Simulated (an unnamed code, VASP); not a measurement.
# Two plane-wave programs on Br

```xyz
1
Lattice="-1.3742 1.3742 4.0649 1.3742 -1.3742 4.0649 1.3742 1.3742 -4.0649" Properties=species:S:1:pos:R:3 pbc="T T T"
Br    0.0000    0.0000    0.0000
```

Alike in both runs: task single point; functional PBE; dispersion D3(BJ); k mesh 22 × 22 × 22; occupations gaussian, width 0.15 eV; no spin polarisation.

|  | VASP | unnamed code |
| --- | --- | --- |
| version | VASP 6.6.1 | unnamed code |
| potentials or method | VASP PAW PBE potentials, release 64 (Br) | scalar-relativistic, plane waves, PAW |
| plane-wave cutoff (eV) | 520 | 420 |
| valence electrons in the cell | 7 | 7 |

```csv
,VASP,unnamed code,unnamed code less VASP
gap on the k mesh at the Fermi level (eV),none,none,-
pressure (GPa),3.6,3.6,-0.01
"traceless stress, the component that is largest in VASP (GPa)",-4.90,-4.89,+0.012
```

A gap of «none» marks a metal or a gap that the smearing closes.

Time and hardware:

|  | VASP | unnamed code |
| --- | --- | --- |
| wall time | not given | 5.9 s |
| run on | 1 core | 1 thread |
| processor | virtual AMD Turin | Intel Xeon 6975P-C (Granite Rapids) |
| launch command | `mpirun -np 1 vasp_std > vasp.out` | `dft run input.yaml --threads 1 --pin off --max-ram 2048MiB --backend cpu --events-out ev --progress --plain --runs-dir out` |

Each run was timed once on a shared host, so it is rough. A run may also have computed things that aren't shown. The unnamed code was a development build.
